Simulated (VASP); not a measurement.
# C (Fd-3m) in VASP: further runs

The runs below take C through single point, with LDA, PBE0, HF.

Program: VASP 6.6.1. These are calculated values, not measurements. Logs are shortened: lines on timing, memory, paths and dates and some standing lists are left out, and cuts for length are marked.

### Step 1. The cell of the first run

The structure is cubic, space group Fd-3m (No. 227). Conventional cell: a = 3.554 Å, b = 3.554 Å, c = 3.554 Å, α = 90.00°, β = 90.00°, γ = 90.00°. C (site symmetry -43m) has 4 C at 1.54 Å within 2.1 Å.

### Step 2. Single point, LDA

INCAR

```
ALGO = Normal
EDIFF = 1E-6
ENCUT = 520
ISIF = 2
ISMEAR = 0
LASPH = T
LCHARG = F
LREAL = F
LWAVE = F
NBANDS = 11
NELM = 60
PREC = Accurate
SIGMA = 0.02
```

KPOINTS

```
k-points
0
Gamma
  12 12 12
```

POSCAR

```
C
1.0
    0.0000000000      1.7769046136      1.7769046136
    1.7769046136      0.0000000000      1.7769046136
    1.7769046136      1.7769046136      0.0000000000
C
2
Direct
    0.0000000000      0.0000000000      0.0000000000
    0.2500000000      0.2500000000      0.2500000000
```

Potentials or basis: VASP PAW LDA potentials, release 64 (C).

Launch:

```
$ cat potpaw_LDA.64/C/POTCAR > POTCAR
$ mpirun -np 1 vasp_std > vasp.out
```

OUTCAR:

```text
EDIFF = 1E-6
   ENCUT = 520
   ISIF = 2
   ISMEAR = 0
   LASPH = T
   LREAL = F
   NELM = 60
   PREC = Accurate

 ion  position               nearest neighbor table
   1  0.000  0.000  0.000-   2 1.54   2 1.54   2 1.54   2 1.54
   2  0.250  0.250  0.250-   1 1.54   1 1.54   1 1.54   1 1.54

  LATTYP: Found a face centered cubic cell.
 ALAT       =     3.5538092272

  Lattice vectors:

 A1 = (   0.0000000000,   1.7769046136,   1.7769046136)
 A2 = (   1.7769046136,   0.0000000000,   1.7769046136)
 A3 = (   1.7769046136,   1.7769046136,   0.0000000000)

Analysis of symmetry for initial positions (statically):
=====================================================================
 Subroutine PRICEL returns:
 Original cell was already a primitive cell.

 Routine SETGRP: Setting up the symmetry group for a
 face centered cubic supercell.

 Subroutine GETGRP returns: Found 48 space group operations
 (whereof 24 operations were pure point group operations)
 out of a pool of 48 trial point group operations.

The static configuration has the point symmetry T_d .
 The point group associated with its full space group is O_h .

Analysis of symmetry for dynamics (positions and initial velocities):
=====================================================================
 Subroutine PRICEL returns:
 Original cell was already a primitive cell.

 Routine SETGRP: Setting up the symmetry group for a
 face centered cubic supercell.

 Subroutine GETGRP returns: Found 48 space group operations
 (whereof 24 operations were pure point group operations)
 out of a pool of 48 trial point group operations.

The dynamic configuration has the point symmetry T_d .
 The point group associated with its full space group is O_h .

 Subroutine INISYM returns: Found 48 space group operations
 (whereof 24 operations are pure point group operations),
 and found     1 'primitive' translations

----------------------------------------------------------------------------------------

                                     Primitive cell

  volume of cell :      11.2208

  direct lattice vectors                    reciprocal lattice vectors
     0.000000000  1.776904614  1.776904614    -0.281388205  0.281388205  0.281388205
     1.776904614  0.000000000  1.776904614     0.281388205 -0.281388205  0.281388205
     1.776904614  1.776904614  0.000000000     0.281388205  0.281388205 -0.281388205

  length of vectors
     2.512922604  2.512922604  2.512922604     0.487378668  0.487378668  0.487378668
[... 88 lines left out ...]
   ISYM   =      2    0-nonsym 1-usesym 2-fastsym
   POTIM  = 0.5000    time-step for ionic-motion
   TEBEG  =    0.0;   TEEND  =   0.0 temperature during run
   PSTRESS=    0.0 pullay stress
   NELECT =       8.0000    total number of electrons
   NUPDOWN=      -1.0000    fix difference up-down
   EMIN   =  10.00;   EMAX   =-10.00  energy-range for DOS
   EFERMI =   0.00;   METHOD = LEGACY
   ISMEAR =     0;   SIGMA  =   0.02  broadening in eV -4-tet -1-fermi 0-gaus
   EFERMI_NEDOS =   21; number of points for ismear=-14 and -15
   IALGO  =     38    algorithm
   IMIX   =      4    mixing-type and parameters
     AMIX     =   0.40;   BMIX     =  1.00
     AMIX_MAG =   1.60;   BMIX_MAG =  1.00
  volume/ion in A,a.u.               =       5.61        37.86
  Fermi-wavevector in a.u.,A,eV,Ry     =   1.462505  2.763734 29.101788  2.138921
  Thomas-Fermi vector in A             =   2.578710
   LORBIT       =      0    0 simple, 1 ext, 2 COOP (PROOUT), +10 PAW based schemes
   GGA     = CA    functional components
   LHFCALC =     F    Hartree Fock is set to
   AEXX    =    0.0000 exact exchange contribution
   IVDW    =     0    specifies the selected vdW correction
   LEPSILON=     F    determine dielectric tensor
   LRPA    =     F    only Hartree local field effects (RPA)
 non-spin polarized calculation
 Gauss-broadening in eV      SIGMA  =   0.02
  energy-cutoff  :      520.00
  volume of cell :       11.22
 maximum number of plane-waves:       311
   NGX =  9   NGY =  9   NGZ =  9

 number of electron       7.9999999 magnetization

 Free energy of the ion-electron system (eV)
  ---------------------------------------------------
  ext. energy  EPLUGINS =         0.00000000
  ---------------------------------------------------
  free energy    TOTEN  =       -20.24211533 eV

  energy without entropy =      -20.24211533  energy(sigma->0) =      -20.24211533

 E-fermi :   9.9701     XC(G=0): -13.5524

 val. band max:        9.8838963843   @ k =   0.0000   0.0000   0.0000
 cond. band min:      14.0338928851   @ k =   0.3333   0.3333   0.0000
 fundamental gap:      4.1499965008
 Fermi energy:         9.9701170503

 k-point     1 :       0.0000    0.0000    0.0000
  band No.  band energies     occupation
      1     -11.5805      2.00000
      2       9.8839      2.00000
      3       9.8839      2.00000
      4       9.8839      2.00000
      5      15.4570      0.00000
      6      15.4570      0.00000
      7      15.4570      0.00000
      8      23.6902      0.00000
      9      29.0308      0.00000
     10      36.6357      0.00000
     11      36.6357      0.00000
[... 309 lines left out ...]
 k-point    24 :      -0.4167    0.1667    0.0000
  band No.  band energies     occupation
      1      -5.2895      2.00000
      2      -2.7128      2.00000
      3       4.4071      2.00000
      4       6.2684      2.00000
      5      17.4030      0.00000
      6      20.1004      0.00000
      7      21.2822      0.00000
      8      25.2613      0.00000
      9      29.1690      0.00000
     10      34.0630      0.00000
     11      34.3467      0.00000

 [... further k-points ...]

------------------------ aborting loop because EDIFF is reached ----------------------------------------

  FORCE on cell =-STRESS in cart. coord.  units (eV):
  Direction    XX          YY          ZZ          XY          YZ          ZX
  --------------------------------------------------------------------------------------
  -------------------------------------------------------------------------------------
  Total       -0.4843979     -0.4843979     -0.4843979     -0.0000000     -0.0000000     -0.0000000
  in kB      -69.1656505    -69.1656505    -69.1656505     -0.0000000     -0.0000000     -0.0000000
  external PRESSURE =     -69.1656505 kB  Pullay stress =       0.0000000 kB

 VOLUME and BASIS-vectors are now :
 -----------------------------------------------------------------------------
  energy-cutoff  :      520.00
  volume of cell :       11.22
      direct lattice vectors                 reciprocal lattice vectors
     0.000000000  1.776904614  1.776904614    -0.281388205  0.281388205  0.281388205
     1.776904614  0.000000000  1.776904614     0.281388205 -0.281388205  0.281388205
     1.776904614  1.776904614  0.000000000     0.281388205  0.281388205 -0.281388205

 POSITION                                       TOTAL-FORCE (eV/Angst)
 -----------------------------------------------------------------------------------
      0.00000      0.00000      0.00000         0.000000      0.000000      0.000000
      0.88845      0.88845      0.88845        -0.000000     -0.000000     -0.000000
 -----------------------------------------------------------------------------------
    total drift:                                0.000000      0.000000      0.000000

  FREE ENERGIE OF THE ION-ELECTRON SYSTEM (eV)
  ---------------------------------------------------
  free  energy   TOTEN  =       -20.2421153318 eV

  energy  without entropy=      -20.2421153318  energy(sigma->0) =      -20.24211533
```

Wall time 6.3 s (1 thread of Intel Xeon Platinum 8375C at 2.90GHz (Ice Lake), shared host); peak memory 0.11 GiB.

What came out:

| Item | Value |
| --- | --- |
| Free energy | -20.2421 eV |
| Pressure | -6.9 GPa |
| Band gap on the k mesh | 4.15 eV (least direct gap 5.57 eV) |

Levels at points of the mesh, in eV from the valence-band top:
```tsv
k point	band 1	band 2	band 3	band 4	band 5	band 6	band 7	band 8	band 9
(0.00, 0.00, 0.00)	-21.46	0.00	0.00	0.00	5.57	5.57	5.57	13.81	19.15
(0.50, 0.00, 0.00)	-15.56	-13.48	-2.82	-2.82	8.43	8.43	9.16	15.51	21.68
(0.50, 0.50, 0.00)	-12.68	-12.68	-6.36	-6.36	4.73	4.73	16.79	16.79	23.13
```

Caveat: the cell stands under tension. A k mesh can miss the band edges.

### Step 3. Single point, PBE0

POSCAR is that of step 2.

INCAR.step1

```
PREC     = Accurate       # precision mode
ENCUT    = 520            # plane-wave cutoff, eV
EDIFF    = 1E-5           # SCF threshold, eV
ISMEAR   = 0              # smearing method
SIGMA    = 0.01           # smearing width, eV
LREAL    = False          # projectors in reciprocal space
LASPH    = True           # aspherical terms in the spheres
NELM     = 60             # most SCF steps
ALGO     = Normal         # electronic algorithm
ISIF     = 2              # what is computed and relaxed
LWAVE    = True           # write WAVECAR
LCHARG   = False          # write CHGCAR
GGA      = PE             # functional
NBANDS   = 11             # bands
```

INCAR.step2

```
PREC     = Accurate       # precision mode
ENCUT    = 520            # plane-wave cutoff, eV
EDIFF    = 1E-6           # SCF threshold, eV
ISMEAR   = 0              # smearing method
SIGMA    = 0.01           # smearing width, eV
LREAL    = False          # projectors in reciprocal space
LASPH    = True           # aspherical terms in the spheres
NELM     = 60             # most SCF steps
ALGO     = Normal         # electronic algorithm
ISIF     = 2              # what is computed and relaxed
LWAVE    = False          # write WAVECAR
LCHARG   = False          # write CHGCAR
GGA      = PE             # functional
LHFCALC  = True           # exact exchange
AEXX     = 0.25           # exact-exchange fraction
PRECFOCK = Normal       
ISTART   = 1            
NBANDS   = 11             # bands
```

KPOINTS

```
regular mesh
0
Gamma
  8 8 8
```

Potentials or basis: VASP PAW PBE potentials, release 64 (C).

Launch:

```
$ cat potpaw_PBE.64/C/POTCAR > POTCAR
$ cp INCAR.step1 INCAR
$ mpirun -np 1 vasp_std > vasp.out
$ cp INCAR.step2 INCAR
$ mpirun -np 1 vasp_std > vasp.out
```

OUTCAR:

```text
PREC = Accurate
   ENCUT = 520
   EDIFF = 1E-6
   ISMEAR = 0
   LREAL = False
   LASPH = True
   NELM = 60
   ISIF = 2
   GGA = PE
   LHFCALC = True
   AEXX = 0.25
   PRECFOCK = Normal
   ISTART = 1

 ion  position               nearest neighbor table
   1  0.000  0.000  0.000-   2 1.54   2 1.54   2 1.54   2 1.54
   2  0.250  0.250  0.250-   1 1.54   1 1.54   1 1.54   1 1.54

  LATTYP: Found a face centered cubic cell.
 ALAT       =     3.5538092272

  Lattice vectors:

 A1 = (   0.0000000000,   1.7769046136,   1.7769046136)
 A2 = (   1.7769046136,   0.0000000000,   1.7769046136)
 A3 = (   1.7769046136,   1.7769046136,   0.0000000000)

Analysis of symmetry for initial positions (statically):
=====================================================================
 Subroutine PRICEL returns:
 Original cell was already a primitive cell.

 Routine SETGRP: Setting up the symmetry group for a
 face centered cubic supercell.

 Subroutine GETGRP returns: Found 48 space group operations
 (whereof 24 operations were pure point group operations)
 out of a pool of 48 trial point group operations.

The static configuration has the point symmetry T_d .
 The point group associated with its full space group is O_h .

Analysis of symmetry for dynamics (positions and initial velocities):
=====================================================================
 Subroutine PRICEL returns:
 Original cell was already a primitive cell.

 Routine SETGRP: Setting up the symmetry group for a
 face centered cubic supercell.

 Subroutine GETGRP returns: Found 48 space group operations
 (whereof 24 operations were pure point group operations)
 out of a pool of 48 trial point group operations.

The dynamic configuration has the point symmetry T_d .
 The point group associated with its full space group is O_h .

 Subroutine INISYM returns: Found 48 space group operations
 (whereof 24 operations are pure point group operations),
 and found     1 'primitive' translations
[... 129 lines left out ...]
   HFSCREENC=   0.0000 screening length for correlation (either q_TF or 0.3 A-1)
   ENCUTFOCK=  -1.0 apply spherical cutoff to Coloumb kernel
   IVDW    =     0    specifies the selected vdW correction
   LEPSILON=     F    determine dielectric tensor
   LRPA    =     F    only Hartree local field effects (RPA)
 non-spin polarized calculation
 Gauss-broadening in eV      SIGMA  =   0.01
  energy-cutoff  :      520.00
  volume of cell :       11.22
 maximum number of plane-waves:       314
  NGX = 16; NGY = 16; NGZ = 16

 number of electron       7.9999999 magnetization

 Free energy of the ion-electron system (eV)
  ---------------------------------------------------
  ext. energy  EPLUGINS =         0.00000000
  ---------------------------------------------------
  free energy    TOTEN  =       -22.13249793 eV

  energy without entropy =      -22.13249793  energy(sigma->0) =      -22.13249793

 E-fermi :   8.9690     XC(G=0): -10.4490

 val. band max:        8.8916672654   @ k =   0.0000   0.0000   0.0000
 cond. band min:      14.9614024996   @ k =   0.3750   0.3750   0.0000
 fundamental gap:      6.0697352342
 Fermi energy:         8.9689906742

 k-point     1 :       0.0000    0.0000    0.0000
  band No.  band energies     occupation
      1     -14.8482      2.00000
      2       8.8917      2.00000
      3       8.8917      2.00000
      4       8.8917      2.00000
      5      16.6391      0.00000
      6      16.6391      0.00000
      7      16.6391      0.00000
      8      25.2008      0.00000
      9      30.6778      0.00000
     10      38.0983      0.00000
     11      38.0983      0.00000
[... 309 lines left out ...]
 k-point    24 :      -0.3750    0.2500    0.1250
  band No.  band energies     occupation
      1      -7.4506      2.00000
      2      -4.8001      2.00000
      3       1.8830      2.00000
      4       3.7067      2.00000
      5      19.4279      0.00000
      6      20.8157      0.00000
      7      24.8944      0.00000
      8      26.7779      0.00000
      9      29.7952      0.00000
     10      36.1638      0.00000
     11      38.1797      0.00000

 [... further k-points ...]

------------------------ aborting loop because EDIFF is reached ----------------------------------------

  FORCE on cell =-STRESS in cart. coord.  units (eV):
  Direction    XX          YY          ZZ          XY          YZ          ZX
  --------------------------------------------------------------------------------------
  -------------------------------------------------------------------------------------
  Total       -0.1771136     -0.1771136     -0.1771136     -0.0000000     -0.0000000     -0.0000000
  in kB      -25.2894930    -25.2894930    -25.2894930     -0.0000000     -0.0000000     -0.0000000
  external PRESSURE =     -25.2894930 kB  Pullay stress =       0.0000000 kB

 VOLUME and BASIS-vectors are now :
 -----------------------------------------------------------------------------
  energy-cutoff  :      520.00
  volume of cell :       11.22
      direct lattice vectors                 reciprocal lattice vectors
     0.000000000  1.776904614  1.776904614    -0.281388205  0.281388205  0.281388205
     1.776904614  0.000000000  1.776904614     0.281388205 -0.281388205  0.281388205
     1.776904614  1.776904614  0.000000000     0.281388205  0.281388205 -0.281388205

 POSITION                                       TOTAL-FORCE (eV/Angst)
 -----------------------------------------------------------------------------------
      0.00000      0.00000      0.00000        -0.000000     -0.000000     -0.000000
      0.88845      0.88845      0.88845         0.000000      0.000000      0.000000
 -----------------------------------------------------------------------------------
    total drift:                               -0.000000     -0.000000     -0.000000

  FREE ENERGIE OF THE ION-ELECTRON SYSTEM (eV)
  ---------------------------------------------------
  free  energy   TOTEN  =       -22.1324979268 eV

  energy  without entropy=      -22.1324979268  energy(sigma->0) =      -22.13249793
```

Wall time 8.2 min (1 thread of Intel Xeon Platinum 8375C at 2.90GHz (Ice Lake), shared host); peak memory 0.13 GiB.

Results:

```
Free energy            : -22.1325 eV
Pressure               : -2.5 GPa
Band gap on the k mesh : 6.07 eV (least direct gap 7.75 eV)
```

Levels at points of the mesh, in eV from the valence-band top:
| k point | band 2 | band 3 | band 4 | band 5 | band 6 | band 7 |
| --- | --- | --- | --- | --- | --- | --- |
| (0.00, 0.00, 0.00) | 0.00 | 0.00 | 0.00 | 7.75 | 7.75 | 7.75 |
| (0.50, 0.00, 0.00) | -14.79 | -3.12 | -3.12 | 10.83 | 10.83 | 11.27 |
| (0.50, 0.50, 0.00) | -14.20 | -6.97 | -6.97 | 6.70 | 6.70 | 20.18 |

Caveat: the PAW data sets were made with another functional, which shifts forces and pressure a little. A k mesh can miss the band edges.

### Step 4. Single point, HF

POSCAR is that of step 3.

INCAR.step1

```
SYSTEM = C
PREC = Accurate
ENCUT = 520
EDIFF = 1E-5
ISMEAR = 0
SIGMA = 0.01
LREAL = .False.
LASPH = .True.
NELM = 80
ALGO = Normal
ISIF = 2
LWAVE = .True.
LCHARG = .False.
NBANDS = 11
GGA = PE
```

INCAR.step2

```
SYSTEM = C
PREC = Accurate
ENCUT = 520
EDIFF = 1E-6
ISMEAR = 0
SIGMA = 0.01
LREAL = .False.
LASPH = .True.
NELM = 80
ALGO = Normal
ISIF = 2
LWAVE = .False.
LCHARG = .False.
GGA = PE
LHFCALC = .True.
AEXX = 1.0
ALDAC = 0.0
AGGAC = 0.0
PRECFOCK = Normal
NBANDS = 11
ISTART = 1
```

KPOINTS

```
regular mesh
0
Gamma
  8 8 8
  0 0 0
```

Launch:

```
$ cat potpaw_PBE.64/C/POTCAR > POTCAR
$ cp INCAR.step1 INCAR
$ mpirun -np 1 vasp_std > vasp.out
$ cp INCAR.step2 INCAR
$ mpirun -np 1 vasp_std > vasp.out
```

Wall time 9.4 min (1 thread of Intel Xeon Platinum 8375C at 2.90GHz (Ice Lake), shared host); peak memory 0.13 GiB.

Results (log left out):

```
Free energy            : -30.6383 eV
Pressure               : -0.4 GPa
Band gap on the k mesh : 12.64 eV (least direct gap 14.85 eV)
```

Levels at points of the mesh, in eV from the valence-band top:
```
           k point  band 1  band 2  band 3  band 4  band 5  band 6  band 7  band 8  band 9
(0.00, 0.00, 0.00)  -29.46    0.00    0.00    0.00   14.85   14.85   14.85   25.04   29.86
(0.50, 0.00, 0.00)  -22.00  -18.04   -3.78   -3.78   18.41   18.41   18.68   27.14   34.05
(0.50, 0.50, 0.00)  -17.81  -17.81   -8.43   -8.43   13.33   13.33   30.15   30.15   36.42
```

Caveat: the PAW data sets were made with another functional, which shifts forces and pressure a little. A k mesh can miss the band edges.

### Step 5. Summary

```csv
level,potentials or basis,k mesh,smearing,grid for exact exchange (PRECFOCK),share of exact exchange,gap on the mesh (eV),pressure (GPa)
LDA,"VASP PAW LDA potentials, release 64 (C)",12 × 12 × 12,gaussian 0.02 eV,-,-,4.15,-6.9
PBE0,"VASP PAW PBE potentials, release 64 (C)",8 × 8 × 8,gaussian 0.01 eV,Normal,0.25,6.07,-2.5
HF,"VASP PAW PBE potentials, release 64 (C)",8 × 8 × 8,gaussian 0.01 eV,Normal,1,12.64,-0.4
```

Alike in all rows: task single point; no spin polarisation; cell as given; cutoff (eV) 520.

Caveats: the PAW data sets were made with another functional, which shifts forces and pressure a little (at least some runs); the cell stands under tension (at least some runs).

Absolute energies hang on the potentials; compare differences alone.
